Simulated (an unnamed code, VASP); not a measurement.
**SrCd: VASP beside the unnamed code**

Contents of INCAR:

```
SYSTEM = SrCd
  PREC = Accurate
  ENCUT = 520
  EDIFF = 1E-8
  ISMEAR = -1
  SIGMA = 0.08
  LREAL = .FALSE.
  LASPH = .TRUE.
  NELM = 60
  ALGO = Normal
  ISIF = 2
  LWAVE = .FALSE.
  LCHARG = .FALSE.
  GGA = CA
  LEFG = .TRUE.
  NBANDS = 18
```

File KPOINTS:

```
Automatic mesh
0
G
  10 10 10
  0 0 0
```

POSCAR

```
SrCd
1.0
    4.0556770935      0.0000000000      0.0000000000
    0.0000000000      4.0556770935      0.0000000000
    0.0000000000      0.0000000000      4.0556770935
Sr Cd
1 1
Direct
    0.5000000000      0.5000000000      0.5000000000
    0.0000000000      0.0000000000      0.0000000000
```

Input for the unnamed code:

```yaml
crystal:
  lattice:
    - [4.0556770935, 0.0, 0.0]
    - [0.0, 4.0556770935, 0.0]
    - [0.0, 0.0, 4.0556770935]
  atoms:
    - { symbol: Sr, position: [0.5, 0.5, 0.5] }
    - { symbol: Cd, position: [0.0, 0.0, 0.0] }
kpoints:
  mp_grid: { grid: [10, 10, 10] }
scf:
  occupations: { method: fermi_dirac, width: 0.08 }
hamiltonian:
  xc: lda
  pseudopotentials: { kind: all_electron, datasets: crystal }
output:
  forces: true
  stress: true
  eigenvalues: true
  efg: { contact_densities: true }
```

Change from the starting cell: volume scaled by 1.04, crystal datasets.

Alike in both runs: task electric field gradients; functional LDA; k mesh 10 × 10 × 10; occupations fermi-dirac, width 0.08 eV; no spin polarisation.

|  | VASP | unnamed code |
| --- | --- | --- |
| version | VASP 6.6.1 | unnamed code |
| potentials or method | VASP PAW LDA potentials, release 64 (Sr_sv, Cd), cutoff 520 eV | all-electron PAW with datasets made for the crystal, scalar-relativistic |

|  | VASP | unnamed code | unnamed code less VASP |
| --- | --- | --- | --- |
| pressure (GPa) | -2.8 | -2.9 | -0.08 |

LDA's correlation is that of Perdew and Zunger in VASP and of Perdew and Wang (1992) in the unnamed code. The unnamed code ran all-electron here, and VASP with PAW potentials.

Run times:

|  | VASP | unnamed code |
| --- | --- | --- |
| wall time | not given | 13 s |
| run on | 1 core | 1 thread |
| processor | virtual AMD Turin | Arm Neoverse N1 |
| launch command | `mpirun -np 1 vasp_std > vasp.out` | `dft run input.yaml --threads 1 --pin off --max-ram 3072MiB --backend cpu --events-out ev --progress --plain --runs-dir out` |

Each time is that of a single run on a shared host, so it is rough. A time includes anything else that the run computed. The unnamed code was a development build.
